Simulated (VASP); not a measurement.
Write the native input for VASP 6.6.1 that does the following.

- Task: relaxation of cell and atoms
- Functional: r2SCAN
- Potentials or basis: VASP PAW PBE potentials, release 64 (Sc_sv, Si)
- Cutoff: 600 eV
- k mesh: 8 × 8 × 7
- Occupations: fermi-dirac, width 0.05 eV
- Spin: no spin polarisation
- Target pressure: 5 GPa
- Dipole correction: no
- Further INCAR settings: ALGO = Normal; EDIFF = 1e-07; IBRION = 2; EDIFFG = -0.01; NSW = 60; ISIF = 3

ScSi2:

```
Sc Si
1.0
     3.66000    0.00000    0.00000
    -1.83000    3.16965    0.00000
     0.00000    0.00000    3.87000
Sc Si
1 2
Direct
  0.00000 0.00000 0.00000
  0.66667 0.33333 0.50000
  0.33333 0.66667 0.50000
```

One way to write it, as run:

POSCAR

```
ScSi2
1.0
    3.6600000000      0.0000000000      0.0000000000
   -1.8300000000      3.1696529779      0.0000000000
    0.0000000000      0.0000000000      3.8700000000
Sc Si
1 2
Direct
    0.0000000000      0.0000000000      0.0000000000
    0.6666666667      0.3333333333      0.5000000000
    0.3333333333      0.6666666667      0.5000000000
```

INCAR.step1

```
SYSTEM = ScSi2
ALGO = Normal
EDIFF = 1E-4
ENCUT = 600
GGA = PE
ISMEAR = -1
LASPH = .TRUE.
LCHARG = .FALSE.
LREAL = .FALSE.
LWAVE = .TRUE.
NELM = 60
PREC = Accurate
SIGMA = 0.05
```

INCAR.step2

```
SYSTEM = ScSi2
ALGO = Normal
EDIFF = 1E-7
EDIFFG = -0.01
ENCUT = 600
IBRION = 2
ISIF = 3
ISMEAR = -1
ISTART = 1
LASPH = .TRUE.
LCHARG = .FALSE.
LMIXTAU = .TRUE.
LREAL = .FALSE.
LWAVE = .FALSE.
METAGGA = R2SCAN
NELM = 60
NSW = 60
PREC = Accurate
PSTRESS = 50.0
SIGMA = 0.05
```

KPOINTS

```
k-points
0
G
  8 8 7
  0 0 0
```

Potentials or basis: VASP PAW PBE potentials, release 64 (Sc_sv, Si).

The run is started by

```bash
$ cat potpaw_PBE.64/Sc_sv/POTCAR potpaw_PBE.64/Si/POTCAR > POTCAR
$ cp INCAR.step1 INCAR
$ mpirun -np 1 vasp_std > vasp.out
$ cp INCAR.step2 INCAR
$ mpirun -np 1 vasp_std > vasp.out
```

It gave:

| Item | Value |
| --- | --- |
| Relaxed volume | 16.06 Å³/atom |
| Relaxed cell | a = 3.959 Å, b = 3.959 Å, c = 3.549 Å, α = 90.00°, β = 90.00°, γ = 120.00° |
| Space group after relaxing (to 0.1 Å) | P6/mmm (No. 191) |
| Energy change on relaxing (the run minimises the enthalpy) | -242.5 meV/atom |
| Ionic steps | 10 |
| Pressure after relaxing | 5.0 GPa |
| Band gap on the k mesh | zero (an odd number of electrons rules out a gap without spin polarisation) |

Caveat: the cell is relaxed towards a set pressure, so the run minimises the enthalpy, not the energy; the PAW data sets were made with another functional, which shifts forces and pressure a little; an odd number of electrons without spin polarisation forces a metal; a magnetic or distorted state may lie lower.

It took 8.2 min on 1 thread of Intel(R) Xeon(R) 6975P-C (Granite Rapids) (shared host), peak memory 0.2 GiB.
